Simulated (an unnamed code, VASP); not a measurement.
# One calculation of SnS2, two programs

Contents of POSCAR:

```
SnS2
1.0
    3.5143246143      0.0000000000      0.0000000000
   -1.7571623071      3.0434943931      0.0000000000
    0.0000000000      0.0000000000      6.1313630116
Sn S
1 2
Direct
    0.0000000000      0.0000000000      0.0000000000
    0.3333333333      0.6666666667      0.2470580695
    0.6666666667      0.3333333333      0.7529419305
```

The input INCAR.step1:

```
PREC     = Accurate       # precision mode
ENCUT    = 550            # plane-wave cutoff, eV
ISMEAR   = 0              # smearing method
SIGMA    = 0.01           # smearing width, eV
LREAL    = F              # projectors in reciprocal space
LASPH    = T              # aspherical terms in the spheres
NELM     = 200            # most SCF steps
MAGMOM   = 0 0 0 0 0 0 0 0 0 # initial moments
LSORBIT  = T              # spin-orbit coupling
GGA_COMPAT= F            
NBANDS   = 39             # bands
GGA      = PE             # functional
ALGO     = Normal         # electronic algorithm
EDIFF    = 1E-5           # SCF threshold, eV
LWAVE    = T              # write WAVECAR
LCHARG   = F              # write CHGCAR
```

File INCAR.step2:

```
PREC     = Accurate       # precision mode
ENCUT    = 550            # plane-wave cutoff, eV
EDIFF    = 1E-6           # SCF threshold, eV
ISMEAR   = 0              # smearing method
SIGMA    = 0.01           # smearing width, eV
LREAL    = F              # projectors in reciprocal space
LASPH    = T              # aspherical terms in the spheres
NELM     = 200            # most SCF steps
ALGO     = Normal         # electronic algorithm
ISIF     = 2              # what is computed and relaxed
LWAVE    = F              # write WAVECAR
LCHARG   = T              # write CHGCAR
MAGMOM   = 0 0 0 0 0 0 0 0 0 # initial moments
LORBIT   = 11             # projections on sites
LSORBIT  = T              # spin-orbit coupling
GGA_COMPAT= F            
LORBMOM  = T            
METAGGA  = R2SCAN         # meta-GGA
LMIXTAU  = T            
LVHAR    = T            
NBANDS   = 39             # bands
ISTART   = 1
```

File KPOINTS:

```
regular mesh
0
Gamma
  12 12 4
```

Input for the unnamed code:

```yaml
crystal:
  lattice:
    - [3.5143246143, 0.0, 0.0]
    - [-1.7571623071, 3.0434943931, 0.0]
    - [0.0, 0.0, 6.1313630116]
  atoms:
    - { symbol: Sn, position: [0.0, 0.0, 0.0] }
    - { symbol: S, position: [0.3333333333, 0.6666666667, 0.2470580695] }
    - { symbol: S, position: [0.6666666667, 0.3333333333, 0.7529419305] }
kpoints:
  mp_grid: { grid: [12, 12, 4] }
  band_path:
    path:
      - [0.0, 0.0, 0.0]
      - [0.5, 0.0, 0.0]
      - [0.3333333333, 0.3333333333, 0.0]
      - [0.0, 0.0, 0.5]
      - [0.5, 0.0, 0.5]
      - [0.3333333333, 0.3333333333, 0.5]
      - [0.0, -0.5, 0.25]
      - [0.0, 0.117188, -0.179687]
      - [0.0, 0.476562, 0.375]
    npoints: 1
hamiltonian:
  xc: r2scan
scf:
  occupations: { method: fixed }
  n_extra_bands: 8
magnetization:
  noncollinear: true
  spin_orbit: true
output:
  forces: true
  stress: true
  eigenvalues: true
```

Change from the starting cell: epitaxial_xy strain -4.0%.

Alike in both runs: task single point; functional r2SCAN; k mesh 12 × 12 × 4; non-collinear spin, spin-orbit coupling.

|  | VASP | unnamed code |
| --- | --- | --- |
| version | VASP 6.6.1 | unnamed code |
| potentials or method | VASP PAW PBE potentials, release 64 (Sn_d, S) | plane waves, PAW |
| plane-wave cutoff (eV) | 550 | 500 |
| occupations | gaussian, width 0.01 eV | fixed |
| valence electrons in the cell | 26 | 26 |

The unnamed code gave:

| Quantity | Value |
| --- | --- |
| pressure (GPa) | 6.1 |
| traceless stress, the component that is largest in VASP (GPa) | -5.19 |
| rms of the force components (eV/Å) | 0.021 |

Task: Estimate VASP's values.

Result: Pressure (GPa): 6.0; traceless stress, the component that is largest in VASP (GPa): -5.22; rms of the force components (eV/Å): 0.022.

VASP's potentials were made for PBE, not for r2SCAN. Atom by atom the forces differ by 0.000 eV/Å (rms over components).

Cost of the runs:

- unnamed code: 12 s of wall time on 1 NVIDIA H100 GPU, with 2 threads of an AMD EPYC 7R13 (Zen 3).

Each time is that of a single run on a host shared with other jobs, which can slow it. A run may also have computed things that aren't shown. The unnamed code was a development build. These times show the scale of the cost.
